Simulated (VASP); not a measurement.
# CaAs2 (Pmmm) in VASP: single point with PBE

Aim: the single point of CaAs2 with PBE.

All numbers are computed with VASP 6.6.1; they aren't measurements. Logs are shortened: lines on timing, memory, paths and dates and some standing lists are left out, and cuts for length are marked.

### Step 1. The cell of the first run

Symmetry: Pmmm, No. 47, orthorhombic system. The conventional cell has a = 2.666 Å, b = 3.860 Å, c = 5.333 Å, α = 90.00°, β = 90.00°, γ = 90.00°. Within 3.5 Å of Ca (site symmetry mmm) lie 2 Ca at 2.67 Å and 8 As at 2.70 Å. As (site symmetry mm2) has 4 As at 2.67 Å and 4 Ca at 2.70 Å within 3.5 Å.

### Step 2. Single point, PBE

The input, INCAR:

```
  PREC = Accurate
  ENCUT = 520
  EDIFF = 1E-6
  ISMEAR = 0
  SIGMA = 0.1
  LREAL = F
  LASPH = T
  NELM = 80
  ALGO = Normal
  ISIF = 2
  LWAVE = F
  LCHARG = F
  GGA = PE
  NBANDS = 17
```

The input, KPOINTS:

```
regular mesh
0
Gamma
  6 4 4
```

The input, POSCAR:

```
CaAs2
1.0
    2.6663556500      0.0000000000      0.0000000000
    0.0000000000      3.8597812200      0.0000000000
    0.0000000000      0.0000000000      5.3327113000
Ca As
1 2
Direct
    0.0000000000      0.5000000000      0.5000000000
    0.5000000000      0.0000000000      0.7500000000
    0.5000000000      0.0000000000      0.2500000000
```

Potentials or basis: VASP PAW PBE potentials, release 64 (Ca_sv, As).

Command:

```
$ cat potpaw_PBE.64/Ca_sv/POTCAR potpaw_PBE.64/As/POTCAR > POTCAR
$ mpirun -np 1 vasp_std > vasp.out
```

OUTCAR:

```text
PREC = Accurate
   ENCUT = 520
   EDIFF = 1E-6
   ISMEAR = 0
   LREAL = F
   LASPH = T
   NELM = 80
   ISIF = 2
   GGA = PE

 ion  position               nearest neighbor table
   1  0.000  0.500  0.500-   2 2.70   3 2.70   2 2.70   3 2.70   2 2.70   3 2.70   2 2.70   3 2.70

   2  0.500  0.000  0.750-   3 2.67   3 2.67   1 2.70   1 2.70   1 2.70   1 2.70
   3  0.500  0.000  0.250-   2 2.67   2 2.67   1 2.70   1 2.70   1 2.70   1 2.70

  LATTYP: Found a simple orthorhombic cell.
 ALAT       =     2.6663556500
 B/A-ratio  =     1.4475867914
 C/A-ratio  =     2.0000000000

  Lattice vectors:

 A1 = (   2.6663556500,   0.0000000000,   0.0000000000)
 A2 = (   0.0000000000,   3.8597812200,   0.0000000000)
 A3 = (   0.0000000000,   0.0000000000,   5.3327113000)

Analysis of symmetry for initial positions (statically):
=====================================================================
 Subroutine PRICEL returns:
 Original cell was already a primitive cell.

 Routine SETGRP: Setting up the symmetry group for a
 simple orthorhombic supercell.

 Subroutine GETGRP returns: Found  8 space group operations
 (whereof  8 operations were pure point group operations)
 out of a pool of  8 trial point group operations.

The static configuration has the point symmetry D_2h.

Analysis of symmetry for dynamics (positions and initial velocities):
=====================================================================
 Subroutine PRICEL returns:
 Original cell was already a primitive cell.

 Routine SETGRP: Setting up the symmetry group for a
 simple orthorhombic supercell.

 Subroutine GETGRP returns: Found  8 space group operations
 (whereof  8 operations were pure point group operations)
 out of a pool of  8 trial point group operations.

The dynamic configuration has the point symmetry D_2h.

 Subroutine INISYM returns: Found  8 space group operations
 (whereof  8 operations are pure point group operations),
 and found     1 'primitive' translations

----------------------------------------------------------------------------------------

                                     Primitive cell

  volume of cell :      54.8819

  direct lattice vectors                    reciprocal lattice vectors
     2.666355650  0.000000000  0.000000000     0.375043742  0.000000000  0.000000000
     0.000000000  3.859781220  0.000000000     0.000000000  0.259082042  0.000000000
     0.000000000  0.000000000  5.332711300     0.000000000  0.000000000  0.187521871

  length of vectors
     2.666355650  3.859781220  5.332711300     0.375043742  0.259082042  0.187521871

  position of ions in fractional coordinates (direct lattice)
     0.000000000  0.500000000  0.500000000
     0.500000000  0.000000000  0.750000000
     0.500000000  0.000000000  0.250000000

  ion indices of the primitive-cell ions
   primitive index   ion index
                 1           1
                 2           2
                 3           3

----------------------------------------------------------------------------------------

 KPOINTS: regular mesh

Automatic generation of k-mesh.
 Grid dimensions read from file:
 generate k-points for:    6    4    4

 Generating k-lattice:

  Cartesian coordinates                     Fractional coordinates (reciprocal lattice)
     0.062507290  0.000000000  0.000000000     0.166666667  0.000000000  0.000000000
     0.000000000  0.064770510  0.000000000     0.000000000  0.250000000  0.000000000
     0.000000000  0.000000000  0.046880468     0.000000000  0.000000000  0.250000000

  Length of vectors
     0.062507290  0.064770510  0.046880468

  Shift w.r.t. Gamma in fractional coordinates (k-lattice)
     0.000000000  0.000000000  0.000000000

 Subroutine IBZKPT returns following result:
 ===========================================

 Found     36 irreducible k-points:

 Following reciprocal coordinates:
            Coordinates               Weight
  0.000000  0.000000  0.000000      1.000000
  0.166667  0.000000  0.000000      2.000000
  0.333333  0.000000  0.000000      2.000000
  0.500000  0.000000  0.000000      1.000000
  0.000000  0.250000  0.000000      2.000000
  0.166667  0.250000  0.000000      4.000000
[... 16 lines left out ...]
  0.333333  0.500000  0.250000      4.000000
  0.500000  0.500000  0.250000      2.000000
 [... further k-points ...]
   k-points           NKPTS =     36   k-points in BZ     NKDIM =     36   number of bands    NBANDS=     17
   number of dos      NEDOS =    301   number of ions     NIONS =      3
   total plane-waves  NPLWV =  24000
   dimension x,y,z NGX =    20 NGY =   30 NGZ =   40
   dimension x,y,z NGXF=    40 NGYF=   60 NGZF=   80
   ions per type =               1   2
   NGX,Y,Z   is equivalent  to a cutoff of  12.47, 12.92, 12.47 a.u.
   NGXF,Y,Z  is equivalent  to a cutoff of  24.94, 25.84, 24.94 a.u.
 SYSTEM =  unknown system
   PREC   = accura    normal or accurate (medium, high low for compatibility)
   ISTART =      0    job   : 0-new  1-cont  2-samecut
   ICHARG =      2    charge: 1-file 2-atom 10-const
   ISPIN  =      1    spin polarized calculation?
   LNONCOLLINEAR =      F non collinear calculations
   LSORBIT =      F    spin-orbit coupling
   LASPH  =      T    aspherical Exc in radial PAW
   ENCUT  =  520.0 eV  38.22 Ry    6.18 a.u.   4.96  7.18  9.92*2*pi/ulx,y,z
   NELM   =     80;   NELMIN=  2; NELMDL= -5     # of ELM steps
   EDIFF  = 0.1E-05   stopping-criterion for ELM
   LREAL  =      F    real-space projection
   EDIFFG = 0.1E-04   stopping-criterion for IOM
   NSW    =      0    number of steps for IOM
   IBRION =     -1    ionic relax: 0-MD 1-quasi-New 2-CG
   NFREE  =      0    steps in history (QN), initial steepest desc. (CG)
   ISIF   =      2    stress and relaxation
   ISYM   =      2    0-nonsym 1-usesym 2-fastsym
   POTIM  = 0.5000    time-step for ionic-motion
   TEBEG  =    0.0;   TEEND  =   0.0 temperature during run
   PSTRESS=    0.0 pullay stress
   NELECT =      20.0000    total number of electrons
   NUPDOWN=      -1.0000    fix difference up-down
   EMIN   =  10.00;   EMAX   =-10.00  energy-range for DOS
   EFERMI =   0.00;   METHOD = LEGACY
   ISMEAR =     0;   SIGMA  =   0.10  broadening in eV -4-tet -1-fermi 0-gaus
   EFERMI_NEDOS =   21; number of points for ismear=-14 and -15
   IALGO  =     38    algorithm
   IMIX   =      4    mixing-type and parameters
     AMIX     =   0.40;   BMIX     =  1.00
     AMIX_MAG =   1.60;   BMIX_MAG =  1.00
  volume/ion in A,a.u.               =      18.29       123.45
  Fermi-wavevector in a.u.,A,eV,Ry     =   1.169343  2.209738 18.604101  1.367363
  Thomas-Fermi vector in A             =   2.305817
   LORBIT       =      0    0 simple, 1 ext, 2 COOP (PROOUT), +10 PAW based schemes
   GGA     = PE    functional components
   LHFCALC =     F    Hartree Fock is set to
   AEXX    =    0.0000 exact exchange contribution
   IVDW    =     0    specifies the selected vdW correction
   LEPSILON=     F    determine dielectric tensor
   LRPA    =     F    only Hartree local field effects (RPA)
 non-spin polarized calculation
 Gauss-broadening in eV      SIGMA  =   0.10
  energy-cutoff  :      520.00
  volume of cell :       54.88
 maximum number of plane-waves:      1498
 NGX is ok and might be reduce to    20

 number of electron      20.0000001 magnetization

 Free energy of the ion-electron system (eV)
  ---------------------------------------------------
  ext. energy  EPLUGINS =         0.00000000
  ---------------------------------------------------
  free energy    TOTEN  =       -10.75225304 eV

  energy without entropy =      -10.74670678  energy(sigma->0) =      -10.74947991

 E-fermi :   6.1688     XC(G=0): -10.5687

 val. band max:        6.1639265602   @ k =   0.5000   0.0000   0.5000
 cond. band min:       6.2709931632   @ k =   0.1667   0.0000   0.0000
 fundamental gap:      0.1070666029
 Fermi energy:         6.1687612561

 k-point     1 :       0.0000    0.0000    0.0000
  band No.  band energies     occupation
      1     -33.8854      2.00000
      2     -15.1545      2.00000
      3     -15.0294      2.00000
      4     -14.0490      2.00000
      5      -8.0339      2.00000
      6      -4.1362      2.00000
[... 9 lines left out ...]
     16      13.3828      0.00000
     17      13.5282      0.00000

 k-point     2 :       0.1667    0.0000    0.0000
  band No.  band energies     occupation
      1     -33.7922      2.00000
      2     -15.0583      2.00000
      3     -14.9283      2.00000
      4     -14.6668      2.00000
      5      -7.4214      2.00000
      6      -3.6849      2.00000
[... 9 lines left out ...]
     16      12.9246      0.00000
     17      13.5676      0.00000

 k-point     3 :       0.3333    0.0000    0.0000
  band No.  band energies     occupation
      1     -33.5984      2.00000
      2     -15.7612      2.00000
      3     -14.8587      2.00000
      4     -14.7190      2.00000
      5      -5.7705      2.00000
      6      -2.4017      2.00000
[... 9 lines left out ...]
     16      12.2506      0.00000
     17      12.7752      0.00000

 k-point     4 :       0.5000    0.0000    0.0000
  band No.  band energies     occupation
      1     -33.4976      2.00000
      2     -16.2597      2.00000
      3     -14.7550      2.00000
      4     -14.6107      2.00000
      5      -4.1597      2.00000
      6      -1.1974      2.00000
[... 9 lines left out ...]
     16      12.4997      0.00000
     17      13.4307      0.00000
[... 343 lines left out ...]
      1     -33.7774      2.00000
      2     -15.4297      2.00000
      3     -14.8615      2.00000
      4     -14.6242      2.00000
      5      -6.3043      2.00000
      6      -4.6285      2.00000
[... 9 lines left out ...]
     16      13.4479      0.00000
     17      14.1106      0.00000

 k-point    23 :       0.3333    0.5000    0.2500
  band No.  band energies     occupation
      1     -33.5867      2.00000
      2     -15.6853      2.00000
      3     -15.1094      2.00000
      4     -14.6738      2.00000
      5      -5.2223      2.00000
      6      -3.1979      2.00000
[... 9 lines left out ...]
     16      11.7680      0.00000
     17      13.3769      0.00000

 k-point    24 :       0.5000    0.5000    0.2500
  band No.  band energies     occupation
      1     -33.4875      2.00000
      2     -16.1740      2.00000
      3     -14.9401      2.00000
      4     -14.5766      2.00000
      5      -4.3896      2.00000
      6      -1.6169      2.00000
[... 9 lines left out ...]
     16      12.2383      0.00000
     17      12.4753      0.00000

 [... further k-points ...]
[... 5 lines left out ...]
  --------------------------------------------------------------------------------------
  -------------------------------------------------------------------------------------
  Total       10.0192751     14.6779533      9.6240326      0.0000000      0.0000000      0.0000000
  in kB      292.4947298    428.4964668    280.9563355      0.0000000      0.0000000      0.0000000
  external PRESSURE =     333.9825107 kB  Pullay stress =       0.0000000 kB

 VOLUME and BASIS-vectors are now :
 -----------------------------------------------------------------------------
  energy-cutoff  :      520.00
  volume of cell :       54.88
      direct lattice vectors                 reciprocal lattice vectors
     2.666355650  0.000000000  0.000000000     0.375043742  0.000000000  0.000000000
     0.000000000  3.859781220  0.000000000     0.000000000  0.259082042  0.000000000
     0.000000000  0.000000000  5.332711300     0.000000000  0.000000000  0.187521871

 POSITION                                       TOTAL-FORCE (eV/Angst)
 -----------------------------------------------------------------------------------
      0.00000      1.92989      2.66636         0.000000      0.000000      0.000000
      1.33318      0.00000      3.99953        -0.000000     -0.000000      3.008440
      1.33318      0.00000      1.33318         0.000000      0.000000     -3.008440
 -----------------------------------------------------------------------------------
    total drift:                                0.000000      0.000000     -0.000000

  FREE ENERGIE OF THE ION-ELECTRON SYSTEM (eV)
  ---------------------------------------------------
  free  energy   TOTEN  =       -10.7522530376 eV

  energy  without entropy=      -10.7467067787  energy(sigma->0) =      -10.74947991
```

Run time: 38 s. Hardware: 1 thread of Intel Xeon Platinum 8375C at 2.90GHz (Ice Lake), shared host; peak memory 0.18 GiB.

What came out:

- Free energy: -10.7523 eV
- Pressure: 33.4 GPa
- Largest force: 3.008 eV/Å
- Band gap on the k mesh: zero (bands 10 and 11 overlap by 3.14 eV)

Forces on the atoms (eV/Å):
```
Ca   0.000  0.000  0.000
As   0.000  0.000  3.008
As   0.000  0.000 -3.008
```

Caveat: the k points lie up to 0.41 Å⁻¹ apart, too coarse for converged energies and pressures of a metal; forces of over 1 eV/Å act on the atoms, so gaps and moduli don't describe the material at rest.

The gap in the log of VASP goes by the Fermi energy; the results here count the filled bands.